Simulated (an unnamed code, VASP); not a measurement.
## Two plane-wave programs on Al2B3N5

```xyz
10
Lattice="2.2751 -6.5675 0.0000 2.2751 6.5675 0.0000 -1.5167 0.0000 3.5411" Properties=species:S:1:pos:R:3 pbc="T T T"
Al    0.3033   -2.6270    3.5376
Al    0.3033    2.6270    3.5376
B     2.5784    1.3135    3.5376
B     0.3033    0.0000    3.5376
B     2.5784   -1.3135    3.5376
N    -0.4550    1.3135    3.5350
N     1.8200    0.0000    3.5350
N    -0.4550   -1.3135    3.5350
N     1.8200   -2.6270    3.5350
N     1.8200    2.6270    3.5350
```

Alike in both runs: task relaxation of cell and atoms; functional PBE; k mesh 4 × 4 × 6; occupations gaussian, width 0.1 eV; no spin polarisation.

|  | VASP | unnamed code |
| --- | --- | --- |
| version | VASP 6.6.1 | unnamed code |
| potentials or method | VASP PAW PBE potentials, release 64 (Al, B, N) | scalar-relativistic, plane waves, PAW |
| plane-wave cutoff (eV) | 600 | 420 |
| valence electrons in the cell | 40 | 40 |

|  | VASP | unnamed code | unnamed code less VASP |
| --- | --- | --- | --- |
| gap on the k mesh at the Fermi level, each at its own relaxed structure (eV) | 2.62 | 2.65 | +0.030 |
| relaxed volume (Å³/atom) | 10.86 | 10.89 | +0.029 |
| relaxed length of the cell vector where the two differ most in proportion (Å) | 3.901 | 3.833 | -0.0686 |

Run times:

|  | VASP | unnamed code |
| --- | --- | --- |
| wall time | not given | 54 s |
| run on | 1 core | 1 thread |
| processor | AMD EPYC 9R45 (Zen 5) | AMD EPYC 9R45 (Zen 5) |
| launch command | `mpirun -np 1 vasp_std > vasp.out` | `dft run input.yaml --threads 1 --pin off --max-ram 2560MiB --backend cpu --events-out ev --progress --plain --runs-dir out` |

Each run was timed once on a shared host, so it is rough. The unnamed code's time covers its whole relaxation, of 11 steps. The unnamed code was a development build. These times show the scale of the cost.
